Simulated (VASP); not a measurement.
# Si2As (Fddd) in VASP: single point with PBE

Aim: the single point of Si2As with PBE.

Program: VASP 6.6.1. These are calculated values, not measurements. Logs are shortened: lines on timing, memory, paths and dates and some standing lists are left out, and cuts for length are marked.

**1. The cell of the first run**

The typed cell holds 6 atoms: a = 5.544 Å, b = 4.834 Å, c = 5.544 Å, α = 64.15°, β = 51.70°, γ = 64.15°.

**2. Single point, PBE**

INCAR reads:

```
ALGO = Normal
EDIFF = 1E-7
ENCUT = 520
GGA = PE
ISIF = 2
ISMEAR = 0
LASPH = True
LCHARG = False
LREAL = False
LWAVE = False
NBANDS = 22
NELM = 60
PREC = Accurate
SIGMA = 0.1
```

KPOINTS reads:

```
k-points
0
Gamma
  10 10 10
```

POSCAR reads:

```
Si2As
1.0
    0.0000000000      4.3644563781      3.4180536424
    3.4186028183      0.0000000000      3.4180536424
    3.4186028183      4.3644563781      0.0000000000
Si As
4 2
Direct
    0.1056964848      0.3943035152      0.1056964848
    0.3943035152      0.1056964848      0.3943035152
    0.1443035152      0.8556964848      0.1443035152
    0.8556964848      0.1443035152      0.8556964848
    0.7500000000      0.7500000000      0.7500000000
    0.5000000000      0.5000000000      0.5000000000
```

Potentials or basis: VASP PAW PBE potentials, release 64 (Si, As).

The run is started by

```sh
cat potpaw_PBE.64/Si/POTCAR potpaw_PBE.64/As/POTCAR > POTCAR
mpirun -np 1 vasp_std > vasp.out
```

OUTCAR:

```text
EDIFF = 1E-7
   ENCUT = 520
   GGA = PE
   ISIF = 2
   ISMEAR = 0
   LASPH = True
   LREAL = False
   NELM = 60
   PREC = Accurate

 ion  position               nearest neighbor table
   1  0.106  0.394  0.106-   3 2.44   3 2.44   2 2.52   6 2.59   6 2.59
   2  0.394  0.106  0.394-   4 2.44   4 2.44   1 2.52   6 2.59   6 2.59
   3  0.144  0.856  0.144-   1 2.44   1 2.44   4 2.52   5 2.59   5 2.59
   4  0.856  0.144  0.856-   2 2.44   2 2.44   3 2.52   5 2.59   5 2.59
   5  0.750  0.750  0.750-   4 2.59   3 2.59   4 2.59   3 2.59
   6  0.500  0.500  0.500-   1 2.59   2 2.59   1 2.59   2 2.59

  LATTYP: Found a face centered orthorhombic cell.
 ALAT       =     6.8361072848
 B/A-ratio  =     1.0001606692
 C/A-ratio  =     1.2768835234

  Lattice vectors:

 A1 = (   3.4186028183,   4.3644563781,   0.0000000000)
 A2 = (   0.0000000000,   4.3644563781,   3.4180536424)
 A3 = (   3.4186028183,   0.0000000000,   3.4180536424)

Analysis of symmetry for initial positions (statically):
=====================================================================
 Subroutine PRICEL returns:
 Original cell was already a primitive cell.

 Routine SETGRP: Setting up the symmetry group for a
 face centered orthorhombic supercell.

 Subroutine GETGRP returns: Found  8 space group operations
 (whereof  4 operations were pure point group operations)
 out of a pool of  8 trial point group operations.

The static configuration has the point symmetry D_2 .
 The point group associated with its full space group is D_2h.

Analysis of symmetry for dynamics (positions and initial velocities):
=====================================================================
 Subroutine PRICEL returns:
 Original cell was already a primitive cell.

 Routine SETGRP: Setting up the symmetry group for a
 face centered orthorhombic supercell.

 Subroutine GETGRP returns: Found  8 space group operations
 (whereof  4 operations were pure point group operations)
 out of a pool of  8 trial point group operations.

The dynamic configuration has the point symmetry D_2 .
 The point group associated with its full space group is D_2h.

 Subroutine INISYM returns: Found  8 space group operations
 (whereof  4 operations are pure point group operations),
 and found     1 'primitive' translations

----------------------------------------------------------------------------------------

                                     Primitive cell

  volume of cell :     101.9971

  direct lattice vectors                    reciprocal lattice vectors
     0.000000000  4.364456378  3.418053642    -0.146258582  0.114561805  0.146282081
     3.418602818  0.000000000  3.418053642     0.146258582 -0.114561805  0.146282081
     3.418602818  4.364456378  0.000000000     0.146258582  0.114561805 -0.146282081

  length of vectors
     5.543606243  4.834246160  5.543944869     0.236462317  0.236462317  0.236462317

  position of ions in fractional coordinates (direct lattice)
     0.105696485  0.394303515  0.105696485
     0.394303515  0.105696485  0.394303515
     0.144303515  0.855696485  0.144303515
     0.855696485  0.144303515  0.855696485
     0.750000000  0.750000000  0.750000000
     0.500000000  0.500000000  0.500000000

  ion indices of the primitive-cell ions
   primitive index   ion index
                 1           1
                 2           2
                 3           3
                 4           4
                 5           5
                 6           6

----------------------------------------------------------------------------------------

 KPOINTS: k-points

Automatic generation of k-mesh.
 Grid dimensions read from file:
 generate k-points for:   10   10   10

 Generating k-lattice:

  Cartesian coordinates                     Fractional coordinates (reciprocal lattice)
    -0.014625858  0.011456180  0.014628208     0.100000000  0.000000000  0.000000000
     0.014625858 -0.011456180  0.014628208     0.000000000  0.100000000  0.000000000
     0.014625858  0.011456180 -0.014628208     0.000000000  0.000000000  0.100000000

  Length of vectors
     0.023646232  0.023646232  0.023646232

  Shift w.r.t. Gamma in fractional coordinates (k-lattice)
     0.000000000  0.000000000  0.000000000

 Subroutine IBZKPT returns following result:
 ===========================================

 Found    171 irreducible k-points:

 Following reciprocal coordinates:
            Coordinates               Weight
  0.000000  0.000000  0.000000      1.000000
  0.100000 -0.000000  0.000000      8.000000
  0.200000 -0.000000  0.000000      8.000000
  0.300000  0.000000  0.000000      8.000000
  0.400000  0.000000  0.000000      8.000000
  0.500000  0.000000  0.000000      4.000000
[... 16 lines left out ...]
  0.300000  0.300000  0.000000      2.000000
  0.400000  0.300000  0.000000      8.000000
 [... further k-points ...]
   k-points           NKPTS =    171   k-points in BZ     NKDIM =    171   number of bands    NBANDS=     22
   number of dos      NEDOS =    301   number of ions     NIONS =      6
   total plane-waves  NPLWV =  63504
   dimension x,y,z NGX =    42 NGY =   36 NGZ =   42
   dimension x,y,z NGXF=    84 NGYF=   72 NGZF=   84
   ions per type =               4   2
   NGX,Y,Z   is equivalent  to a cutoff of  12.60, 12.38, 12.59 a.u.
   NGXF,Y,Z  is equivalent  to a cutoff of  25.19, 24.76, 25.19 a.u.
 SYSTEM =  unknown system
   PREC   = accura    normal or accurate (medium, high low for compatibility)
   ISTART =      0    job   : 0-new  1-cont  2-samecut
   ICHARG =      2    charge: 1-file 2-atom 10-const
   ISPIN  =      1    spin polarized calculation?
   LNONCOLLINEAR =      F non collinear calculations
   LSORBIT =      F    spin-orbit coupling
   LASPH  =      T    aspherical Exc in radial PAW
   ENCUT  =  520.0 eV  38.22 Ry    6.18 a.u.  10.31  8.99 10.31*2*pi/ulx,y,z
   NELM   =     60;   NELMIN=  2; NELMDL= -5     # of ELM steps
   EDIFF  = 0.1E-06   stopping-criterion for ELM
   LREAL  =      F    real-space projection
   EDIFFG = 0.1E-05   stopping-criterion for IOM
   NSW    =      0    number of steps for IOM
   IBRION =     -1    ionic relax: 0-MD 1-quasi-New 2-CG
   NFREE  =      0    steps in history (QN), initial steepest desc. (CG)
   ISIF   =      2    stress and relaxation
   ISYM   =      2    0-nonsym 1-usesym 2-fastsym
   POTIM  = 0.5000    time-step for ionic-motion
   TEBEG  =    0.0;   TEEND  =   0.0 temperature during run
   PSTRESS=    0.0 pullay stress
   NELECT =      26.0000    total number of electrons
   NUPDOWN=      -1.0000    fix difference up-down
   EMIN   =  10.00;   EMAX   =-10.00  energy-range for DOS
   EFERMI =   0.00;   METHOD = LEGACY
   ISMEAR =     0;   SIGMA  =   0.10  broadening in eV -4-tet -1-fermi 0-gaus
   EFERMI_NEDOS =   21; number of points for ismear=-14 and -15
   IALGO  =     38    algorithm
   IMIX   =      4    mixing-type and parameters
     AMIX     =   0.40;   BMIX     =  1.00
     AMIX_MAG =   1.60;   BMIX_MAG =  1.00
  volume/ion in A,a.u.               =      17.00       114.72
  Fermi-wavevector in a.u.,A,eV,Ry     =   1.038014  1.961563 14.659923  1.077474
  Thomas-Fermi vector in A             =   2.172479
   LORBIT       =      0    0 simple, 1 ext, 2 COOP (PROOUT), +10 PAW based schemes
   GGA     = PE    functional components
   LHFCALC =     F    Hartree Fock is set to
   AEXX    =    0.0000 exact exchange contribution
   IVDW    =     0    specifies the selected vdW correction
   LEPSILON=     F    determine dielectric tensor
   LRPA    =     F    only Hartree local field effects (RPA)
 non-spin polarized calculation
 Gauss-broadening in eV      SIGMA  =   0.10
  energy-cutoff  :      520.00
  volume of cell :      102.00
 maximum number of plane-waves:      2769
 NGX is ok and might be reduce to    42

 number of electron      25.9999999 magnetization

 Free energy of the ion-electron system (eV)
  ---------------------------------------------------
  ext. energy  EPLUGINS =         0.00000000
  ---------------------------------------------------
  free energy    TOTEN  =       -29.51684154 eV

  energy without entropy =      -29.50883856  energy(sigma->0) =      -29.51284005

 E-fermi :   7.8838     XC(G=0): -10.6825

 val. band max:        7.8799456062   @ k =  -0.1000   0.4000   0.4000
 cond. band min:       7.8871658197   @ k =   0.3000  -0.1000   0.2000
 fundamental gap:      0.0072202135
 Fermi energy:         7.8837522457

 k-point     1 :       0.0000    0.0000    0.0000
  band No.  band energies     occupation
      1      -6.4186      2.00000
      2      -2.1465      2.00000
      3      -0.4286      2.00000
      4       0.6573      2.00000
      5       2.3219      2.00000
      6       2.5297      2.00000
[... 14 lines left out ...]
     21      13.6122      0.00000
     22      13.7043      0.00000

 k-point     2 :       0.1000   -0.0000    0.0000
  band No.  band energies     occupation
      1      -6.3430      2.00000
      2      -2.2305      2.00000
      3      -0.6365      2.00000
      4       0.4846      2.00000
      5       1.7690      2.00000
      6       2.5827      2.00000
[... 14 lines left out ...]
     21      13.5978      0.00000
     22      13.9372      0.00000

 k-point     3 :       0.2000   -0.0000    0.0000
  band No.  band energies     occupation
      1      -6.1183      2.00000
      2      -2.4911      2.00000
      3      -1.2171      2.00000
      4       0.2470      2.00000
      5       1.3279      2.00000
      6       2.5075      2.00000
[... 14 lines left out ...]
     21      13.5778      0.00000
     22      13.8106      0.00000
[... 476 lines left out ...]
 k-point    23 :       0.3000    0.3000    0.0000
  band No.  band energies     occupation
      1      -5.3973      2.00000
      2      -2.7840      2.00000
      3      -1.7135      2.00000
      4      -0.2345      2.00000
      5      -0.1138      2.00000
      6       0.0015      2.00000
[... 14 lines left out ...]
     21      13.6989      0.00000
     22      13.7986      0.00000

 k-point    24 :       0.4000    0.3000    0.0000
  band No.  band energies     occupation
      1      -5.0066      2.00000
      2      -3.0525      2.00000
      3      -2.0579      2.00000
      4      -0.8343      2.00000
      5      -0.2473      2.00000
      6       0.1375      2.00000
[... 14 lines left out ...]
     21      13.2696      0.00000
     22      13.7280      0.00000

 [... further k-points ...]

------------------------ aborting loop because EDIFF is reached ----------------------------------------

  FORCE on cell =-STRESS in cart. coord.  units (eV):
  Direction    XX          YY          ZZ          XY          YZ          ZX
  --------------------------------------------------------------------------------------
  -------------------------------------------------------------------------------------
  Total        0.0633120      0.0233879      0.0766273      0.0000000      0.0000000      0.0000000
  in kB        0.9945098      0.3673786      1.2036674      0.0000000      0.0000000      0.0000000
  external PRESSURE =       0.8551853 kB  Pullay stress =       0.0000000 kB

 VOLUME and BASIS-vectors are now :
 -----------------------------------------------------------------------------
  energy-cutoff  :      520.00
  volume of cell :      102.00
      direct lattice vectors                 reciprocal lattice vectors
     0.000000000  4.364456378  3.418053642    -0.146258582  0.114561805  0.146282081
     3.418602818  0.000000000  3.418053642     0.146258582 -0.114561805  0.146282081
     3.418602818  4.364456378  0.000000000     0.146258582  0.114561805 -0.146282081

 POSITION                                       TOTAL-FORCE (eV/Angst)
 -----------------------------------------------------------------------------------
      1.70930      0.92262      1.70903         0.000000      0.008411     -0.000000
      1.70930      3.44184      1.70903         0.000000     -0.008411     -0.000000
      3.41860      1.25961      3.41805         0.000000     -0.008411      0.000000
      3.41860      7.46930      3.41805         0.000000      0.008411      0.000000
      5.12790      6.54668      5.12708         0.000000      0.000000      0.000000
      3.41860      4.36446      3.41805         0.000000     -0.000000     -0.000000
 -----------------------------------------------------------------------------------
    total drift:                               -0.000000     -0.000000      0.000000

  FREE ENERGIE OF THE ION-ELECTRON SYSTEM (eV)
  ---------------------------------------------------
  free  energy   TOTEN  =       -29.5168415351 eV

  energy  without entropy=      -29.5088385626  energy(sigma->0) =      -29.51284005
```

It took 6.3 min on 1 thread of Intel Xeon Platinum 8375C at 2.90GHz (Ice Lake), shared host; peak memory 0.46 GiB.

Results:

```yaml
Free_energy: -29.5168 eV
Pressure: 0.1 GPa
Largest_force: 0.008 eV/Å
Band_gap_on_the_k_mesh: zero (bands 13 and 14 overlap by 3.68 eV)
```

Forces in eV/Å, atoms in the order of the input:
```
Si   0.000  0.008  0.000
Si   0.000 -0.008  0.000
Si   0.000 -0.008  0.000
Si   0.000  0.008  0.000
As   0.000  0.000  0.000
As   0.000  0.000  0.000
```
